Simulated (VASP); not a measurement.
The system is TiO2.

```
Ti O
1.0
     4.59626   -0.13173   -0.06606
    -0.13173    4.65700   -0.04285
    -0.04229   -0.02743    3.00083
Ti O
2 4
Direct
  0.97881 0.99182 0.02251
  0.51108 0.50824 0.51522
  0.31613 0.30698 0.00483
  0.69420 0.70231 0.98785
  0.21091 0.81096 0.49030
  0.82343 0.19455 0.49620
```

| Quantity | Value |
| --- | --- |
| Program | VASP 6.6.1 |
| Task | relaxation of cell and atoms |
| Functional | PBE |
| Potentials or basis | VASP PAW PBE potentials, release 64 (Ti_sv, O) |
| Cutoff | 600 eV |
| k mesh | 3 × 3 × 5 |
| Occupations | fermi-dirac, width 0.02 eV |
| Spin | no spin polarisation |

At the start: pressure 3.1 GPa; volume 10.69 Å³/atom.

Question: Where does the relaxation end?

Answer: Over 35 steps the energy falls by 81.4 meV/atom and the volume is 10.73 Å³/atom (+0.3 %); space group P1 (No. 1, to 0.1 Å) before, P4_2nm (No. 102, to 0.1 Å).

The path:
```
step  energy change (eV)  largest force (eV/Å)  pressure (GPa)  volume (Å³)
   1              0.0000                3.0507            3.06        64.16
   2             -0.2231                2.3320           -3.88        65.91
   3             -0.4444                0.5077           -2.63        65.17
   4             -0.4445                0.4736           -2.57        65.15
   5             -0.4709                0.2406            2.23        63.74
   6             -0.4727                0.2360            1.22        64.02
   7             -0.4816                0.1399           -0.31        64.35
   8             -0.4816                0.1379           -0.30        64.35
   9             -0.4839                0.0739            0.04        64.26
  10             -0.4839                0.0749            0.12        64.24
  11             -0.4847                0.0530           -0.04        64.28
  12             -0.4847                0.0581           -0.09        64.29
  13             -0.4850                0.0366            0.03        64.24
  14             -0.4850                0.0533            0.11        64.22
  15             -0.4852                0.0500            0.06        64.22
  16             -0.4856                0.0464           -0.08        64.24
  17             -0.4858                0.0827           -0.32        64.28
  18             -0.4859                0.0810           -0.28        64.27
  19             -0.4861                0.0762           -0.16        64.23
  20             -0.4863                0.0689            0.13        64.15
  21             -0.4865                0.0600            0.12        64.17
  22             -0.4868                0.0458            0.04        64.20
  23             -0.4868                0.0540           -0.01        64.22
  24             -0.4870                0.0437           -0.01        64.24
  25             -0.4873                0.0451           -0.01        64.27
  26             -0.4875                0.0427           -0.02        64.28
  27             -0.4877                0.0393            0.02        64.30
  28             -0.4879                0.0372            0.01        64.31
  29             -0.4882                0.0377            0.02        64.35
  30             -0.4883                0.0277            0.01        64.36
  31             -0.4884                0.0246            0.00        64.38
  32             -0.4884                0.0122           -0.01        64.39
  33             -0.4884                0.0123           -0.01        64.39
  34             -0.4884                0.0101            0.00        64.38
  35             -0.4884                0.0078            0.01        64.38
```

Final structure:
```
Ti O
1.0
     4.64986   -0.00011    0.00007
     0.00189    4.64931    0.00169
     0.00040    0.00072    2.97790
Ti O
2 4
Direct
  0.00576 0.00293 0.02797
  0.50551 0.50299 0.52848
  0.30999 0.30632 0.99003
  0.70161 0.69817 0.99009
  0.20163 0.80635 0.49014
  0.81005 0.19809 0.49020
```

Caveat: the k points lie up to 0.45 Å⁻¹ apart in the final cell.

The PBE cell relaxation behind this (6 atoms in its input) took 17 min of wall time on one MPI rank of Intel Xeon 8259CL. Command: `mpirun -np 1 vasp_std > vasp.out`. The host was shared with other jobs, which can slow a run.
